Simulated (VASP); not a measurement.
# Ge5H2 in VASP: further runs

Runs on Ge5H2. Level: PBE. Tasks: single point.

All numbers are computed with VASP 6.6.1; they aren't measurements. Logs are shortened: lines on timing, memory, paths and dates and some standing lists are left out, and cuts for length are marked.

### 1 The cell of the first run

The cell holds a slab with vacuum, 28 atoms: a = 8.147 Å, b = 8.147 Å, c = 19.518 Å, α = 90.00°, β = 90.00°, γ = 90.00°.

### 2 Single point, PBE

The input, INCAR:

```
ALGO = Normal
DIPOL = 0.5 0.5 0.342
EDIFF = 1E-6
ENCUT = 410
GGA = PE
GGA_COMPAT = False
IDIPOL = 3
ISIF = 2
ISMEAR = 0
LASPH = True
LCHARG = False
LDIPOL = True
LREAL = False
LWAVE = False
NBANDS = 164
NELM = 120
NELMDL = -8
PREC = Accurate
SIGMA = 0.05
```

The input, KPOINTS:

```
k-points
0
Gamma
  3 3 1
```

The input, POSCAR:

```
Ge5H2
1.0
    8.1473826809      0.0000000000      0.0000000000
    0.0000000000      8.1473826809      0.0000000000
    0.0000000000      0.0000000000     19.5175094652
Ge H
20 8
Direct
    0.5000000000      0.5000000000      0.2513865784
    0.5000000000      0.0000000000      0.2513865784
    0.0000000000      0.5000000000      0.2513865784
    0.0000000000      0.0000000000      0.2513865784
    0.7500000000      0.5000000000      0.3251801834
    0.7500000000      0.0000000000      0.3251801834
    0.2500000000      0.5000000000      0.3251801834
    0.2500000000      0.0000000000      0.3251801834
    0.7526232566      0.7488998598      0.4011759780
    0.7526232566      0.2511001402      0.4011759780
    0.2473860514      0.7511205060      0.3976851062
    0.2473860514      0.2488794940      0.3976851062
    0.0029504452      0.7228114924      0.4772424552
    0.0029504452      0.2771885076      0.4772424552
    0.4976647277      0.7292187643      0.4738966659
    0.4976647277      0.2707812357      0.4738966659
    0.0972735899      0.0000000000      0.5100307632
    0.0725774269      0.5000000000      0.5663904131
    0.4017811673      0.0000000000      0.5125506748
    0.4105073275      0.5000000000      0.5534137729
    0.5083944213      0.6502083350      0.2033868863
    0.5083944213      0.3497916650      0.2033868863
    0.5083944213      0.1502083350      0.2033868863
    0.5083944213     -0.1502083350      0.2033868863
   -0.0083944213      0.3497916650      0.2033868863
   -0.0083944213      0.6502083350      0.2033868863
   -0.0083944213     -0.1502083350      0.2033868863
   -0.0083944213      0.1502083350      0.2033868863
```

Potentials or basis: VASP PAW PBE potentials, release 64 (Ge_d, H).

On the command line:

```bash
$ cat potpaw_PBE.64/Ge_d/POTCAR potpaw_PBE.64/H/POTCAR > POTCAR
$ mpirun -np 1 vasp_std > vasp.out
```

OUTCAR:

```text
EDIFF = 1E-6
   ENCUT = 410
   GGA = PE
   ISIF = 2
   ISMEAR = 0
   LASPH = True
   LREAL = False
   NELM = 120
   NELMDL = -8
   PREC = Accurate

 ion  position               nearest neighbor table
   1  0.500  0.500  0.251-  21 1.54  22 1.54   5 2.49   7 2.49
   2  0.500  0.000  0.251-  23 1.54  24 1.54   6 2.49   8 2.49
   3  0.000  0.500  0.251-  25 1.54  26 1.54   5 2.49   7 2.49
   4  0.000  0.000  0.251-  27 1.54  28 1.54   6 2.49   8 2.49
   5  0.750  0.500  0.325-   1 2.49   3 2.49   9 2.51  10 2.51
   6  0.750  0.000  0.325-   2 2.49   4 2.49   9 2.53  10 2.53
[... 8 lines left out ...]
  15  0.498  0.729  0.474-  19 2.46   9 2.52  20 2.53  11 2.53
  16  0.498  0.271  0.474-  19 2.46  10 2.52  20 2.53  12 2.53
  17  0.097  0.000  0.510-  13 2.47  14 2.47  19 2.48
  18  0.073  0.500  0.566-  13 2.58  14 2.58  20 2.76
  19  0.402  0.000  0.513-  15 2.46  16 2.46  17 2.48
  20  0.411  0.500  0.553-  15 2.53  16 2.53  18 2.76
  21  0.508  0.650  0.203-   1 1.54
  22  0.508  0.350  0.203-   1 1.54
  23  0.508  0.150  0.203-   2 1.54
  24  0.508  0.850  0.203-   2 1.54
  25  0.992  0.350  0.203-   3 1.54
  26  0.992  0.650  0.203-   3 1.54
  27  0.992  0.850  0.203-   4 1.54
  28  0.992  0.150  0.203-   4 1.54

  LATTYP: Found a simple tetragonal cell.
 ALAT       =     8.1473826809
 C/A-ratio  =     2.3955557545

  Lattice vectors:

 A1 = (   8.1473826809,   0.0000000000,   0.0000000000)
 A2 = (   0.0000000000,   8.1473826809,   0.0000000000)
 A3 = (   0.0000000000,   0.0000000000,  19.5175094652)

Analysis of symmetry for initial positions (statically):
=====================================================================
 Subroutine PRICEL returns:
 Original cell was already a primitive cell.

 Routine SETGRP: Setting up the symmetry group for a
 simple tetragonal supercell.

 Subroutine GETGRP returns: Found  2 space group operations
 (whereof  2 operations were pure point group operations)
 out of a pool of 16 trial point group operations.

The static configuration has the point symmetry C_1h.

Analysis of symmetry for dynamics (positions and initial velocities):
=====================================================================
 Subroutine PRICEL returns:
 Original cell was already a primitive cell.

 Routine SETGRP: Setting up the symmetry group for a
 simple tetragonal supercell.

 Subroutine GETGRP returns: Found  2 space group operations
 (whereof  2 operations were pure point group operations)
 out of a pool of 16 trial point group operations.

The dynamic configuration has the point symmetry C_1h.

 Subroutine INISYM returns: Found  2 space group operations
 (whereof  2 operations are pure point group operations),
 and found     1 'primitive' translations

----------------------------------------------------------------------------------------

                                     Primitive cell

  volume of cell :    1295.5692

  direct lattice vectors                    reciprocal lattice vectors
     8.147382681  0.000000000  0.000000000     0.122738803  0.000000000  0.000000000
     0.000000000  8.147382681  0.000000000     0.000000000  0.122738803  0.000000000
     0.000000000  0.000000000 19.517509465     0.000000000  0.000000000  0.051236045

  length of vectors
     8.147382681  8.147382681 19.517509465     0.122738803  0.122738803  0.051236045

  position of ions in fractional coordinates (direct lattice)
     0.500000000  0.500000000  0.251386578
     0.500000000  0.000000000  0.251386578
     0.000000000  0.500000000  0.251386578
     0.000000000  0.000000000  0.251386578
     0.750000000  0.500000000  0.325180183
     0.750000000  0.000000000  0.325180183
[... 20 lines left out ...]
     0.991605579  0.849791665  0.203386886
     0.991605579  0.150208335  0.203386886

  ion indices of the primitive-cell ions
   primitive index   ion index
                 1           1
                 2           2
                 3           3
                 4           4
                 5           5
                 6           6
[... 20 lines left out ...]
                27          27
                28          28

----------------------------------------------------------------------------------------

 KPOINTS: k-points

Automatic generation of k-mesh.
 Grid dimensions read from file:
 generate k-points for:    3    3    1

 Generating k-lattice:

  Cartesian coordinates                     Fractional coordinates (reciprocal lattice)
     0.040912934  0.000000000  0.000000000     0.333333333  0.000000000  0.000000000
     0.000000000  0.040912934  0.000000000     0.000000000  0.333333333  0.000000000
     0.000000000  0.000000000  0.051236045     0.000000000  0.000000000  1.000000000

  Length of vectors
     0.040912934  0.040912934  0.051236045

  Shift w.r.t. Gamma in fractional coordinates (k-lattice)
     0.000000000  0.000000000  0.000000000

 Subroutine IBZKPT returns following result:
 ===========================================

 Found      4 irreducible k-points:

 Following reciprocal coordinates:
            Coordinates               Weight
  0.000000  0.000000  0.000000      1.000000
  0.333333  0.000000  0.000000      2.000000
  0.000000  0.333333  0.000000      2.000000
  0.333333  0.333333  0.000000      4.000000
   k-points           NKPTS =      4   k-points in BZ     NKDIM =      4   number of bands    NBANDS=    164
   number of dos      NEDOS =    301   number of ions     NIONS =     28
   total plane-waves  NPLWV = 408240
   dimension x,y,z NGX =    54 NGY =   54 NGZ =  140
   dimension x,y,z NGXF=   108 NGYF=  108 NGZF=  280
   ions per type =              20   8
   NGX,Y,Z   is equivalent  to a cutoff of  11.02, 11.02, 11.92 a.u.
   NGXF,Y,Z  is equivalent  to a cutoff of  22.04, 22.04, 23.85 a.u.
 SYSTEM =  unknown system
   PREC   = accura    normal or accurate (medium, high low for compatibility)
   ISTART =      0    job   : 0-new  1-cont  2-samecut
   ICHARG =      2    charge: 1-file 2-atom 10-const
   ISPIN  =      1    spin polarized calculation?
   LNONCOLLINEAR =      F non collinear calculations
   LSORBIT =      F    spin-orbit coupling
   LASPH  =      T    aspherical Exc in radial PAW
   ENCUT  =  410.0 eV  30.13 Ry    5.49 a.u.  13.45 13.45 32.22*2*pi/ulx,y,z
   NELM   =    120;   NELMIN=  2; NELMDL= -8     # of ELM steps
   EDIFF  = 0.1E-05   stopping-criterion for ELM
   LREAL  =      F    real-space projection
   EDIFFG = 0.1E-04   stopping-criterion for IOM
   NSW    =      0    number of steps for IOM
   IBRION =     -1    ionic relax: 0-MD 1-quasi-New 2-CG
   NFREE  =      0    steps in history (QN), initial steepest desc. (CG)
   ISIF   =      2    stress and relaxation
   ISYM   =      2    0-nonsym 1-usesym 2-fastsym
   POTIM  = 0.5000    time-step for ionic-motion
   TEBEG  =    0.0;   TEEND  =   0.0 temperature during run
   PSTRESS=    0.0 pullay stress
   NELECT =     288.0000    total number of electrons
   NUPDOWN=      -1.0000    fix difference up-down
   EMIN   =  10.00;   EMAX   =-10.00  energy-range for DOS
   EFERMI =   0.00;   METHOD = LEGACY
   ISMEAR =     0;   SIGMA  =   0.05  broadening in eV -4-tet -1-fermi 0-gaus
   EFERMI_NEDOS =   21; number of points for ismear=-14 and -15
   IALGO  =     38    algorithm
   IMIX   =      4    mixing-type and parameters
     AMIX     =   0.40;   BMIX     =  1.00
     AMIX_MAG =   1.60;   BMIX_MAG =  1.00
  volume/ion in A,a.u.               =      46.27       312.25
  Fermi-wavevector in a.u.,A,eV,Ry     =   0.991712  1.874063 13.381223  0.983492
  Thomas-Fermi vector in A             =   2.123472
   LORBIT       =      0    0 simple, 1 ext, 2 COOP (PROOUT), +10 PAW based schemes
   GGA     = PE    functional components
   LHFCALC =     F    Hartree Fock is set to
   AEXX    =    0.0000 exact exchange contribution
   IVDW    =     0    specifies the selected vdW correction
   LEPSILON=     F    determine dielectric tensor
   LRPA    =     F    only Hartree local field effects (RPA)
 non-spin polarized calculation
 Gauss-broadening in eV      SIGMA  =   0.05
  energy-cutoff  :      410.00
  volume of cell :     1295.57
 maximum number of plane-waves:     24481
 NGX is ok and might be reduce to    54

 number of electron     288.0000233 magnetization

 dipolmoment           0.000000      0.000000     -0.023126 electrons x Angstroem

 Free energy of the ion-electron system (eV)
  ---------------------------------------------------
  ext. energy  EPLUGINS =         0.00000000
  ---------------------------------------------------
  free energy    TOTEN  =      -110.97797869 eV

  energy without entropy =     -110.96200786  energy(sigma->0) =     -110.96999327

 E-fermi :  -1.3443     XC(G=0):  -4.5166

 val. band max:       -1.3589321191   @ k =   0.3333   0.3333   0.0000
 cond. band min:      -1.3126927843   @ k =   0.3333   0.0000   0.0000
 fundamental gap:      0.0462393348
 Fermi energy:        -1.3443155356

 k-point     1 :       0.0000    0.0000    0.0000
  band No.  band energies     occupation
      1     -25.8402      2.00000
      2     -25.7995      2.00000
      3     -25.7826      2.00000
      4     -25.7673      2.00000
      5     -25.7318      2.00000
      6     -25.7178      2.00000
[... 148 lines left out ...]
    155       1.0264      0.00000
    156       1.1976      0.00000

 k-point     2 :       0.3333    0.0000    0.0000
  band No.  band energies     occupation
      1     -25.8402      2.00000
      2     -25.7996      2.00000
      3     -25.7826      2.00000
      4     -25.7673      2.00000
      5     -25.7319      2.00000
      6     -25.7185      2.00000
[... 148 lines left out ...]
    155       1.3834      0.00000
    156       1.4949      0.00000

 k-point     3 :       0.0000    0.3333    0.0000
  band No.  band energies     occupation
      1     -25.8402      2.00000
      2     -25.7994      2.00000
      3     -25.7830      2.00000
      4     -25.7673      2.00000
      5     -25.7318      2.00000
      6     -25.7185      2.00000
[... 148 lines left out ...]
    155       1.5023      0.00000
    156       1.5800      0.00000

 k-point     4 :       0.3333    0.3333    0.0000
  band No.  band energies     occupation
      1     -25.8402      2.00000
      2     -25.7994      2.00000
      3     -25.7829      2.00000
      4     -25.7672      2.00000
      5     -25.7319      2.00000
      6     -25.7192      2.00000
[... 148 lines left out ...]
    155       1.7734      0.00000
    156       1.9016      0.00000
 [bands above 156 left out]

------------------------ aborting loop because EDIFF is reached ----------------------------------------

 vacuum level on the upper side and lower side of the slab       (xc-potential included)        -0.259        -0.138

  FORCE on cell =-STRESS in cart. coord.  units (eV):
  Direction    XX          YY          ZZ          XY          YZ          ZX
  --------------------------------------------------------------------------------------
  -------------------------------------------------------------------------------------
  Total       -5.7569367      6.0310014     -4.5737033      0.0000000      0.0000000      0.0041486
  in kB       -7.1193675      7.4582920     -5.6561113      0.0000000      0.0000000      0.0051304
  external PRESSURE =      -1.7723956 kB  Pullay stress =       0.0000000 kB

 VOLUME and BASIS-vectors are now :
 -----------------------------------------------------------------------------
  energy-cutoff  :      410.00
  volume of cell :     1295.57
      direct lattice vectors                 reciprocal lattice vectors
     8.147382681  0.000000000  0.000000000     0.122738803  0.000000000  0.000000000
     0.000000000  8.147382681  0.000000000     0.000000000  0.122738803  0.000000000
     0.000000000  0.000000000 19.517509465     0.000000000  0.000000000  0.051236045

 POSITION                                       TOTAL-FORCE (eV/Angst)
 -----------------------------------------------------------------------------------
      4.07369      4.07369      4.90644         0.101530      0.000000      0.250807
      4.07369      0.00000      4.90644         0.050495      0.000000      0.254409
      0.00000      4.07369      4.90644        -0.101431      0.000000      0.247383
      0.00000      0.00000      4.90644        -0.046830      0.000000      0.226700
      6.11054      4.07369      6.34671         0.004590      0.000000      0.057669
      6.11054      0.00000      6.34671         0.040129      0.000000      0.195449
[... 20 lines left out ...]
      8.07899      6.92358      3.96961         0.023179      0.034162      0.027867
      8.07899      1.22380      3.96961         0.023179     -0.034162      0.027867
 -----------------------------------------------------------------------------------
    total drift:                                0.001101      0.000000     -0.009215

  FREE ENERGIE OF THE ION-ELECTRON SYSTEM (eV)
  ---------------------------------------------------
  free  energy   TOTEN  =      -110.9779786874 eV

  energy  without entropy=     -110.9620078621  energy(sigma->0) =     -110.96999327

 vacuum level on the upper side and lower side of the slab         3.035         3.160
```

Run time: 63 min. Hardware: 1 thread of AMD EPYC 9755, shared host; peak memory 0.96 GiB.

What came out:

```yaml
Free_energy: -110.9780 eV
Largest_force: 0.631 eV/Å
Band_gap_on_the_k_mesh: zero (bands 144 and 145 overlap by 0.06 eV)
```

Forces on the atoms (eV/Å):
```
Ge   0.102  0.000  0.251
Ge   0.050  0.000  0.254
Ge  -0.101  0.000  0.247
Ge  -0.047  0.000  0.227
Ge   0.005  0.000  0.058
Ge   0.040  0.000  0.195
Ge  -0.005  0.000 -0.573
Ge  -0.046  0.000 -0.629
Ge   0.003  0.004 -0.002
Ge   0.003 -0.004 -0.002
Ge  -0.001 -0.014  0.010
Ge  -0.001  0.014  0.010
Ge   0.006  0.004 -0.005
Ge   0.006 -0.004 -0.005
Ge  -0.002  0.007 -0.002
Ge  -0.002 -0.007 -0.002
Ge   0.020  0.000  0.018
Ge   0.004  0.000 -0.245
Ge  -0.024  0.000  0.000
Ge  -0.007  0.000 -0.004
H   -0.047 -0.033  0.014
H   -0.047  0.033  0.014
H   -0.028 -0.030  0.043
H   -0.028  0.030  0.043
H    0.050  0.032  0.015
H    0.050 -0.032  0.015
H    0.023  0.034  0.028
H    0.023 -0.034  0.028
```

### 3 Single point, PBE

The input, INCAR:

```
ALGO = Normal
DIPOL = 0.5 0.5 0.341
EDIFF = 1E-6
ENCUT = 410
GGA = PE
GGA_COMPAT = F
IDIPOL = 3
ISIF = 2
ISMEAR = 0
LASPH = T
LCHARG = F
LDIPOL = T
LREAL = F
LWAVE = F
NBANDS = 164
NELM = 120
NELMDL = -8
PREC = Accurate
SIGMA = 0.05
```

KPOINTS is that of step 2.

The input, POSCAR:

```
Ge5H2
1.0
    8.1473826809      0.0000000000      0.0000000000
    0.0000000000      8.1473826809      0.0000000000
    0.0000000000      0.0000000000     19.5175094652
Ge H
20 8
Direct
    0.5000000000      0.5000000000      0.2513865784
    0.5000000000      0.0000000000      0.2513865784
    0.0000000000      0.5000000000      0.2513865784
    0.0000000000      0.0000000000      0.2513865784
    0.7500000000      0.5000000000      0.3251801834
    0.7500000000      0.0000000000      0.3251801834
    0.2500000000      0.5000000000      0.3251801834
    0.2500000000      0.0000000000      0.3251801834
    0.7553711525      0.7474734680      0.4010513306
    0.7553711525      0.2525265320      0.4010513306
    0.2416681902      0.7460941046      0.3954041339
    0.2416681902      0.2539058954      0.3954041339
    0.0063543477      0.7325083760      0.4768466045
    0.0063543477      0.2674916240      0.4768466045
    0.4970636775      0.7454493616      0.4742582554
    0.4970636775      0.2545506384      0.4742582554
    0.0638824885      0.0000000000      0.5332406917
    0.0568584373      0.5000000000      0.5663904131
    0.3541926404      0.0000000000      0.5070586645
    0.3539511342      0.5000000000      0.5179287097
    0.5083944213      0.6502083350      0.2033868863
    0.5083944213      0.3497916650      0.2033868863
    0.5083944213      0.1502083350      0.2033868863
    0.5083944213     -0.1502083350      0.2033868863
   -0.0083944213      0.3497916650      0.2033868863
   -0.0083944213      0.6502083350      0.2033868863
   -0.0083944213     -0.1502083350      0.2033868863
   -0.0083944213      0.1502083350      0.2033868863
```

Potentials or basis: VASP PAW PBE potentials, release 64 (Ge_d, H).

On the command line:

```bash
$ cat potpaw_PBE.64/Ge_d/POTCAR potpaw_PBE.64/H/POTCAR > POTCAR
$ mpirun -np 1 vasp_std > vasp.out
```

It took 45 min on 1 thread of Oxide Virtual Turin-like, shared host; peak memory 1 GiB.

The run converged. Its results:

```
Free energy            : -111.0217 eV
Largest force          : 1.123 eV/Å
Band gap on the k mesh : 0.18 eV (least direct gap 0.60 eV)
```

Forces on the atoms (eV/Å):
```
Ge   0.010  0.000  0.213
Ge   0.070  0.000  0.228
Ge   0.055  0.000  0.229
Ge  -0.030  0.000  0.204
Ge  -0.143  0.000 -0.049
Ge  -0.022  0.000  0.277
Ge   0.124  0.000 -1.116
Ge  -0.003  0.000 -0.439
Ge  -0.005  0.006 -0.008
Ge  -0.005 -0.006 -0.008
Ge  -0.004  0.004 -0.009
Ge  -0.004 -0.004 -0.009
Ge  -0.002 -0.003  0.003
Ge  -0.002  0.003  0.003
Ge   0.006  0.009  0.004
Ge   0.006 -0.009  0.004
Ge  -0.005  0.000  0.716
Ge   0.000  0.000 -0.460
Ge   0.004  0.000  0.008
Ge   0.001  0.000  0.010
H   -0.011 -0.051 -0.004
H   -0.011  0.051 -0.004
H   -0.047 -0.026  0.063
H   -0.047  0.026  0.063
H   -0.001  0.045  0.005
H   -0.001 -0.045  0.005
H    0.034  0.028  0.037
H    0.034 -0.028  0.037
```

Levels at points of the mesh, in eV from the valence-band top:
| k point | band 141 | band 142 | band 143 | band 144 | band 145 | band 146 | band 147 | band 148 |
| --- | --- | --- | --- | --- | --- | --- | --- | --- |
| (0.00, 0.00, 0.00) | -0.88 | -0.72 | -0.52 | -0.42 | 0.18 | 0.51 | 0.52 | 0.80 |

The gap in the log of VASP goes by the Fermi energy; the results here count the filled bands.